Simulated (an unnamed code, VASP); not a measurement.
# Two plane-wave programs on Bi3Br2

File INCAR:

```
SYSTEM = Bi3Br2
PREC = Accurate
ENCUT = 600
EDIFF = 1E-6
ISMEAR = 0
SIGMA = 0.1
LREAL = .FALSE.
LASPH = .TRUE.
NELM = 100
ALGO = Normal
ISIF = 3
LWAVE = .FALSE.
LCHARG = .FALSE.
GGA = PE
IBRION = 2
NSW = 90
EDIFFG = -0.04
```

Contents of KPOINTS:

```
Automatic mesh
0
G
  6 6 4
  0 0 0
```

Contents of POSCAR:

```
Bi3Br2
1.0
    5.3596240619      0.0000000000      0.0000000000
   -2.6798120309      4.6415705923      0.0000000000
    0.0000000000      0.0000000000      6.9533766163
Bi Br
3 2
Direct
    0.5000000000      0.0000000000      0.0000000000
    0.0000000000      0.5000000000      0.0000000000
    0.5000000000      0.5000000000      0.0000000000
    0.3333333333      0.6666666667      0.2208985330
    0.3333333333      0.6666666667      0.7791014670
```

Input for the unnamed code:

```yaml
crystal:
  lattice:
    - [5.3596240619, 0.0, 0.0]
    - [-2.6798120309, 4.6415705923, 0.0]
    - [0.0, 0.0, 6.9533766163]
  atoms:
    - { symbol: Bi, position: [0.5, 0.0, 0.0] }
    - { symbol: Bi, position: [0.0, 0.5, 0.0] }
    - { symbol: Bi, position: [0.5, 0.5, 0.0] }
    - { symbol: Br, position: [0.3333333333, 0.6666666667, 0.220898533] }
    - { symbol: Br, position: [0.3333333333, 0.6666666667, 0.779101467] }
basis:
  ecutwfc: 420
kpoints:
  mp_grid: { grid: [6, 6, 4] }
hamiltonian:
  xc: pbe
scf:
  occupations: { method: gaussian, width: 0.1 }
  lower_state_search: "off"
output:
  forces: true
  stress: true
  eigenvalues: true
relax:
  adjacent_minimum: "off"
  f_tol: 0.04
  max_steps: 70
  cell: { stress_tol: 0.4 }
```

Alike in both runs: task relaxation of cell and atoms; functional PBE; k mesh 6 × 6 × 4; occupations gaussian, width 0.1 eV; no spin polarisation.

```csv
,VASP,unnamed code
version,VASP 6.6.1,unnamed code
potentials or method,"VASP PAW PBE potentials, release 64 (Bi_d, Br)","scalar-relativistic, plane waves, PAW"
plane-wave cutoff (eV),600,420
valence electrons in the cell,59,59
```

|  | VASP | unnamed code | unnamed code less VASP |
| --- | --- | --- | --- |
| gap on the k mesh at the Fermi level, each at its own relaxed structure (eV) | none | none | - |
| relaxed volume (Å³/atom) | 62.95 | 64.19 | +1.239 |
| relaxed length of the cell vector where the two differ most in proportion (Å) | 8.666 | 8.795 | +0.1280 |

A gap of «none» marks a metal or a gap that the smearing closes.

Neither program's run includes spin-orbit coupling. Noted on VASP's run: the volume moved by over 15 %.

Time and hardware:

|  | unnamed code | VASP |
| --- | --- | --- |
| wall time | 117 s | not given |
| run on | 1 thread | 1 core |
| processor | Intel Xeon 6975P-C (Granite Rapids) | AMD EPYC 9R45 (Zen 5) |
| launch command | `dft run input.yaml --threads 1 --pin off --max-ram 2560MiB --backend cpu --events-out ev --progress --plain --runs-dir out` | `mpirun -np 1 vasp_std > vasp.out` |

Each run was timed once on a shared host, so it is rough. The unnamed code's time covers its whole relaxation, of 16 steps. The unnamed code was a development build.
